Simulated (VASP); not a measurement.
# CoH3 (P1) in VASP: single point with PBE

Aim: the single point of CoH3 with PBE.

All numbers are computed with VASP 6.6.1; they aren't measurements. Logs are shortened: lines on timing, memory, paths and dates and some standing lists are left out, and cuts for length are marked.

## (1) The cell of the first run

The typed cell holds 8 atoms: a = 2.656 Å, b = 2.657 Å, c = 5.251 Å, α = 90.05°, β = 90.05°, γ = 87.96°.

## (2) Single point, PBE

INCAR reads:

```
PREC     = Accurate       # precision mode
ENCUT    = 520            # plane-wave cutoff, eV
EDIFF    = 1E-7           # SCF threshold, eV
ISMEAR   = 0              # smearing method
SIGMA    = 0.2            # smearing width, eV
LREAL    = False          # projectors in reciprocal space
LASPH    = True           # aspherical terms in the spheres
NELM     = 100            # most SCF steps
ALGO     = Normal         # electronic algorithm
ISIF     = 2              # what is computed and relaxed
LWAVE    = False          # write WAVECAR
LCHARG   = False          # write CHGCAR
GGA      = PE             # functional
NBANDS   = 22             # bands
```

KPOINTS reads:

```
Automatic mesh
0
Gamma
  8 8 4
```

POSCAR reads:

```
CoH3
1.0
   -2.6552519829      0.0008694352     -0.0471782740
   -0.0475665924      0.0009706983     -2.6570129011
    0.0028375287     -5.2509275352      0.0029540620
Co H
2 6
Direct
    1.0510774969      1.0547625445      0.9996281096
    0.0534932682      1.0524564411      0.4996232728
    1.0032263255      0.4607252907      0.7510182910
    1.0032389115      0.4606833573      0.2493756872
    0.4787683962      0.4882081495      0.5000129146
    0.4904483880      0.4764951987      1.0000091467
    0.4598257346      1.0033360889      0.7493766104
    0.4599214792      0.0033329294      0.2509559676
```

Potentials or basis: VASP PAW PBE potentials, release 64 (Co, H).

Launch:

```sh
$ cat potpaw_PBE.64/Co/POTCAR potpaw_PBE.64/H/POTCAR > POTCAR
$ mpirun -np 1 vasp_std > vasp.out
```

OUTCAR:

```text
PREC = Accurate
   ENCUT = 520
   EDIFF = 1E-7
   ISMEAR = 0
   LREAL = False
   LASPH = True
   NELM = 100
   ISIF = 2
   GGA = PE

 ion  position               nearest neighbor table
   1  0.051  0.055  1.000-   6 1.65   3 1.70   4 1.70   7 1.71   8 1.71   6 1.83   6 1.90   2 2.63
                             2 2.63
   2  0.053  0.052  0.500-   5 1.65   8 1.70   7 1.70   4 1.71   3 1.71   5 1.84   5 1.88   1 2.63
                             1 2.63
   3  0.003  0.461  0.751-   1 1.70   2 1.71
   4  0.003  0.461  0.249-   1 1.70   2 1.71
   5  0.479  0.488  0.500-   2 1.65   2 1.84   2 1.88
   6  0.490  0.476  0.000-   1 1.65   1 1.83   1 1.90
   7  0.460  0.003  0.749-   2 1.70   1 1.71
   8  0.460  0.003  0.251-   2 1.70   1 1.71

  LATTYP: Found a triclinic cell.
 ALAT       =     2.6574388195
 B/A-ratio  =     0.9993348491
 C/A-ratio  =     1.9759360382
 COS(alpha) =     0.0008776830
 COS(beta)  =     0.0009374371
 COS(gamma) =     0.0356589621

  Lattice vectors:

 A1 = (  -0.0475665924,   0.0009706983,  -2.6570129011)
 A2 = (  -2.6552519829,   0.0008694352,  -0.0471782740)
 A3 = (  -0.0028375287,   5.2509275352,  -0.0029540620)

Analysis of symmetry for initial positions (statically):
=====================================================================
 Subroutine PRICEL returns:
 Original cell was already a primitive cell.

 Routine SETGRP: Setting up the symmetry group for a
 triclinic supercell.

 Subroutine GETGRP returns: Found  1 space group operations
 (whereof  1 operations were pure point group operations)
 out of a pool of  2 trial point group operations.

The static configuration has the point symmetry C_1 .

Analysis of symmetry for dynamics (positions and initial velocities):
=====================================================================
 Subroutine PRICEL returns:
 Original cell was already a primitive cell.

 Routine SETGRP: Setting up the symmetry group for a
 triclinic supercell.

 Subroutine GETGRP returns: Found  1 space group operations
 (whereof  1 operations were pure point group operations)
 out of a pool of  2 trial point group operations.

The dynamic configuration has the point symmetry C_1 .

 Subroutine INISYM returns: Found  1 space group operations
 (whereof  1 operations are pure point group operations),
 and found     1 'primitive' translations

----------------------------------------------------------------------------------------

                                     Primitive cell

  volume of cell :      37.0337

  direct lattice vectors                    reciprocal lattice vectors
    -2.655251983  0.000869435 -0.047178274    -0.376731988 -0.000199787  0.006744289
    -0.047566592  0.000970698 -2.657012901     0.006689235 -0.000208186 -0.376482322
     0.002837529 -5.250927535  0.002954062    -0.000061142 -0.190442616 -0.000068481

  length of vectors
     2.655671222  2.657438820  5.250929133     0.376792404  0.376541801  0.190442638

  position of ions in fractional coordinates (direct lattice)
     0.051077497  0.054762545  0.999628110
     0.053493268  0.052456441  0.499623273
     0.003226326  0.460725291  0.751018291
     0.003238911  0.460683357  0.249375687
     0.478768396  0.488208149  0.500012915
     0.490448388  0.476495199  0.000009147
     0.459825735  0.003336089  0.749376610
     0.459921479  0.003332929  0.250955968

  ion indices of the primitive-cell ions
   primitive index   ion index
                 1           1
                 2           2
                 3           3
                 4           4
                 5           5
                 6           6
                 7           7
                 8           8

----------------------------------------------------------------------------------------

 KPOINTS: Automatic mesh

Automatic generation of k-mesh.
 Grid dimensions read from file:
 generate k-points for:    8    8    4

 Generating k-lattice:

  Cartesian coordinates                     Fractional coordinates (reciprocal lattice)
    -0.047091498 -0.000024973  0.000843036     0.125000000  0.000000000 -0.000000000
     0.000836154 -0.000026023 -0.047060290    -0.000000000  0.125000000  0.000000000
    -0.000015285 -0.047610654 -0.000017120     0.000000000 -0.000000000  0.250000000

  Length of vectors
     0.047099051  0.047067725  0.047610660

  Shift w.r.t. Gamma in fractional coordinates (k-lattice)
     0.000000000  0.000000000  0.000000000

 Subroutine IBZKPT returns following result:
 ===========================================

 Found    132 irreducible k-points:

 Following reciprocal coordinates:
            Coordinates               Weight
  0.000000  0.000000  0.000000      1.000000
  0.125000 -0.000000 -0.000000      2.000000
  0.250000 -0.000000 -0.000000      2.000000
  0.375000 -0.000000  0.000000      2.000000
  0.500000 -0.000000 -0.000000      1.000000
 -0.000000  0.125000  0.000000      2.000000
[... 16 lines left out ...]
  0.125000  0.375000  0.000000      2.000000
  0.250000  0.375000 -0.000000      2.000000
 [... further k-points ...]
   k-points           NKPTS =    132   k-points in BZ     NKDIM =    132   number of bands    NBANDS=     22
   number of dos      NEDOS =    301   number of ions     NIONS =      8
   total plane-waves  NPLWV =  16000
   dimension x,y,z NGX =    20 NGY =   20 NGZ =   40
   dimension x,y,z NGXF=    40 NGYF=   40 NGZF=   80
   ions per type =               2   6
   NGX,Y,Z   is equivalent  to a cutoff of  12.52, 12.51, 12.66 a.u.
   NGXF,Y,Z  is equivalent  to a cutoff of  25.04, 25.02, 25.33 a.u.
 SYSTEM =  unknown system
   PREC   = accura    normal or accurate (medium, high low for compatibility)
   ISTART =      0    job   : 0-new  1-cont  2-samecut
   ICHARG =      2    charge: 1-file 2-atom 10-const
   ISPIN  =      1    spin polarized calculation?
   LNONCOLLINEAR =      F non collinear calculations
   LSORBIT =      F    spin-orbit coupling
   LASPH  =      T    aspherical Exc in radial PAW
   ENCUT  =  520.0 eV  38.22 Ry    6.18 a.u.   4.94  4.94  9.76*2*pi/ulx,y,z
   NELM   =    100;   NELMIN=  2; NELMDL= -5     # of ELM steps
   EDIFF  = 0.1E-06   stopping-criterion for ELM
   LREAL  =      F    real-space projection
   EDIFFG = 0.1E-05   stopping-criterion for IOM
   NSW    =      0    number of steps for IOM
   IBRION =     -1    ionic relax: 0-MD 1-quasi-New 2-CG
   NFREE  =      0    steps in history (QN), initial steepest desc. (CG)
   ISIF   =      2    stress and relaxation
   ISYM   =      2    0-nonsym 1-usesym 2-fastsym
   POTIM  = 0.5000    time-step for ionic-motion
   TEBEG  =    0.0;   TEEND  =   0.0 temperature during run
   PSTRESS=    0.0 pullay stress
   NELECT =      24.0000    total number of electrons
   NUPDOWN=      -1.0000    fix difference up-down
   EMIN   =  10.00;   EMAX   =-10.00  energy-range for DOS
   EFERMI =   0.00;   METHOD = LEGACY
   ISMEAR =     0;   SIGMA  =   0.20  broadening in eV -4-tet -1-fermi 0-gaus
   EFERMI_NEDOS =   21; number of points for ismear=-14 and -15
   IALGO  =     38    algorithm
   IMIX   =      4    mixing-type and parameters
     AMIX     =   0.40;   BMIX     =  1.00
     AMIX_MAG =   1.60;   BMIX_MAG =  1.00
  volume/ion in A,a.u.               =       4.63        31.24
  Fermi-wavevector in a.u.,A,eV,Ry     =   1.416705  2.677185 27.307629  2.007054
  Thomas-Fermi vector in A             =   2.538012
   LORBIT       =      0    0 simple, 1 ext, 2 COOP (PROOUT), +10 PAW based schemes
   GGA     = PE    functional components
   LHFCALC =     F    Hartree Fock is set to
   AEXX    =    0.0000 exact exchange contribution
   IVDW    =     0    specifies the selected vdW correction
   LEPSILON=     F    determine dielectric tensor
   LRPA    =     F    only Hartree local field effects (RPA)
 non-spin polarized calculation
 Gauss-broadening in eV      SIGMA  =   0.20
  energy-cutoff  :      520.00
  volume of cell :       37.03
 maximum number of plane-waves:      1016
   NGX =  9   NGY =  9   NGZ = 19

 number of electron      23.9999987 magnetization

 Free energy of the ion-electron system (eV)
  ---------------------------------------------------
  ext. energy  EPLUGINS =         0.00000000
  ---------------------------------------------------
  free energy    TOTEN  =       -32.42876240 eV

  energy without entropy =      -32.39290509  energy(sigma->0) =      -32.41083374

 E-fermi :   7.6537     XC(G=0): -12.5201

 val. band max:        7.6504479317   @ k =   0.3750   0.5000   0.5000
 cond. band min:       7.6653339420   @ k =  -0.1250   0.3750  -0.0000
 fundamental gap:      0.0148860103
 Fermi energy:         7.6536520134

 k-point     1 :       0.0000    0.0000    0.0000
  band No.  band energies     occupation
      1      -6.0244      2.00000
      2      -1.6087      2.00000
      3      -0.5438      2.00000
      4       2.9972      2.00000
      5       3.3516      2.00000
      6       4.6588      2.00000
[... 14 lines left out ...]
     21      23.6568      0.00000
     22      24.0030      0.00000

 k-point     2 :       0.1250   -0.0000   -0.0000
  band No.  band energies     occupation
      1      -5.6981      2.00000
      2      -1.4218      2.00000
      3      -0.2228      2.00000
      4       3.0310      2.00000
      5       3.3700      2.00000
      6       4.7664      2.00000
[... 14 lines left out ...]
     21      22.0784      0.00000
     22      23.4495      0.00000

 k-point     3 :       0.2500   -0.0000   -0.0000
  band No.  band energies     occupation
      1      -4.7435      2.00000
      2      -0.8923      2.00000
      3       0.6803      2.00000
      4       2.5607      2.00000
      5       3.6389      2.00000
      6       4.1541      2.00000
[... 14 lines left out ...]
     21      21.0922      0.00000
     22      23.8527      0.00000
[... 476 lines left out ...]
 k-point    23 :       0.1250    0.3750    0.0000
  band No.  band energies     occupation
      1      -3.0445      2.00000
      2      -0.0185      2.00000
      3       1.3565      2.00000
      4       1.9437      2.00000
      5       2.9793      2.00000
      6       4.0811      2.00000
[... 14 lines left out ...]
     21      22.5452      0.00000
     22      22.6146      0.00000

 k-point    24 :       0.2500    0.3750   -0.0000
  band No.  band energies     occupation
      1      -2.3041      2.00000
      2       0.3830      2.00000
      3       1.8986      2.00000
      4       1.9949      2.00000
      5       2.5178      2.00000
      6       3.8747      2.00000
[... 14 lines left out ...]
     21      20.0783      0.00000
     22      21.5599      0.00000

 [... further k-points ...]

------------------------ aborting loop because EDIFF is reached ----------------------------------------

  FORCE on cell =-STRESS in cart. coord.  units (eV):
  Direction    XX          YY          ZZ          XY          YZ          ZX
  --------------------------------------------------------------------------------------
  -------------------------------------------------------------------------------------
  Total       -0.0861843     -0.0699484     -0.0870955      0.0017651      0.0020437      0.0254947
  in kB       -3.7285661     -3.0261555     -3.7679870      0.0763617      0.0884180      1.1029704
  external PRESSURE =      -3.5075695 kB  Pullay stress =       0.0000000 kB

 VOLUME and BASIS-vectors are now :
 -----------------------------------------------------------------------------
  energy-cutoff  :      520.00
  volume of cell :       37.03
      direct lattice vectors                 reciprocal lattice vectors
    -2.655251983  0.000869435 -0.047178274    -0.376731988 -0.000199787  0.006744289
    -0.047566592  0.000970698 -2.657012901     0.006689235 -0.000208186 -0.376482322
     0.002837529 -5.250927535  0.002954062    -0.000061142 -0.190442616 -0.000068481

 POSITION                                       TOTAL-FORCE (eV/Angst)
 -----------------------------------------------------------------------------------
     -0.13539     -5.24888     -0.14496         0.026475     -0.000964      0.030687
     -0.14312     -2.62339     -0.14043         0.029468     -0.001077      0.028116
     -0.02835     -3.94309     -1.22209        -0.004747      0.001154     -0.012672
     -0.02981     -1.30900     -1.22346        -0.004825     -0.000225     -0.012686
     -1.29305     -2.62464     -1.31829        -0.012603      0.000209     -0.010330
     -1.32493      0.00084     -1.28919        -0.009455      0.000175     -0.013347
     -1.21899     -3.93452     -0.02834        -0.012191     -0.000487     -0.004883
     -1.22065     -1.31735     -0.02981        -0.012121      0.001215     -0.004885
 -----------------------------------------------------------------------------------
    total drift:                               -0.000275      0.000001     -0.000413

  FREE ENERGIE OF THE ION-ELECTRON SYSTEM (eV)
  ---------------------------------------------------
  free  energy   TOTEN  =       -32.4287623995 eV

  energy  without entropy=      -32.3929050892  energy(sigma->0) =      -32.41083374
```

Run time: 1.7 min. Hardware: 1 thread of Intel Xeon Platinum 8259CL at 2.50GHz (Skylake/Cascade Lake), shared host; peak memory 0.21 GiB.

What came out:

| Quantity | Value |
| --- | --- |
| Free energy | -32.4288 eV |
| Pressure | -0.4 GPa |
| Largest force | 0.041 eV/Å |
| Band gap on the k mesh | zero (bands 12 and 13 overlap by 0.50 eV) |

Forces in eV/Å, atoms in the order of the input:
```
Co   0.026 -0.001  0.031
Co   0.029 -0.001  0.028
H   -0.005  0.001 -0.013
H   -0.005  0.000 -0.013
H   -0.013  0.000 -0.010
H   -0.009  0.000 -0.013
H   -0.012  0.000 -0.005
H   -0.012  0.001 -0.005
```

Stress tensor (GPa, compression positive):
```
-0.37  0.01  0.11
 0.01 -0.30  0.01
 0.11  0.01 -0.38
```

Caveat: the run has no spin polarisation. Spin polarisation is off, so any magnetic state and its effect on volume and gap are missing.
